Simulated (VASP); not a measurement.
Wanted: the native input for a VASP 6.6.1 run.

```yaml
Task: single point
Functional: PBE
Potentials_or_basis: VASP PAW PBE potentials, release 64 (Cl, H_h)
Cutoff: 1000 eV
k_mesh: 1 × 1 × 1
Occupations: fermi-dirac, width 0.02 eV
Spin: no spin polarisation
Dipole_correction: no
Further_INCAR_settings: ALGO = Normal; EDIFF = 1e-06; NBANDS = 36
```

The structure of HCl lies in POSCAR:

```
HCl
1.0
    6.5061090000      0.0000000000      0.0000000000
    0.0000000000      6.5061090000      0.0000000000
    0.0000000000      0.0000000000      6.5061090000
Cl H
6 6
Direct
    1.0956168218      0.6792406610      0.5957466982
    0.6850180518      0.5686240646      0.9330743463
    0.4228666815      0.9219549018      0.2632938025
    0.2514999688      0.2356006745      0.8268430984
    0.7277298634      0.0498430698      0.6773701536
   -0.0074603673      0.2258424242      0.2652281380
    0.9251299537      0.6305955925      0.6957527947
    0.6457089287      0.3732724642      0.9101727617
    0.2595241466      1.0430820480      0.2733907695
    0.2196704079      0.4183752017      0.7449020311
    0.5773052263      0.0138055301      0.5447469948
   -0.0941917833      0.1606432677      0.4371771112
```

One way to write it, as run:

INCAR

```
SYSTEM = HCl
PREC     = Accurate       ! precision mode
ENCUT    = 1000           ! plane-wave cutoff, eV
EDIFF    = 1E-6           ! SCF threshold, eV
ISMEAR   = -1             ! smearing method
SIGMA    = 0.02           ! smearing width, eV
LREAL    = .False.        ! projectors in reciprocal space
LASPH    = .True.         ! aspherical terms in the spheres
NELM     = 120            ! most SCF steps
ALGO     = Normal         ! electronic algorithm
ISIF     = 2              ! what is computed and relaxed
LWAVE    = .False.        ! write WAVECAR
LCHARG   = .True.         ! write CHGCAR
GGA      = PE             ! functional
LELF     = .True.         ! ELF
LVHAR    = .True.       
NBANDS   = 36             ! bands
GGA_COMPAT= .False.
```

KPOINTS

```
regular mesh
0
Gamma
  1 1 1
  0 0 0
```

Potentials or basis: VASP PAW PBE potentials, release 64 (Cl, H_h).

The run is started by

```console
$ cat potpaw_PBE.64/Cl/POTCAR potpaw_PBE.64/H_h/POTCAR > POTCAR
$ mpirun -np 1 vasp_gam > vasp.out
```

It gave:

- Pressure: 0.6 GPa
- Largest force: 0.376 eV/Å

Caveat: the k points lie up to 0.97 Å⁻¹ apart, too coarse for converged energies, forces and pressures.

Run time: 59 s on 1 thread of Intel(R) Xeon(R) Platinum 8259CL CPU @ 2.50GHz (Skylake/Cascade Lake), on a shared host, peak memory 0.62 GiB.
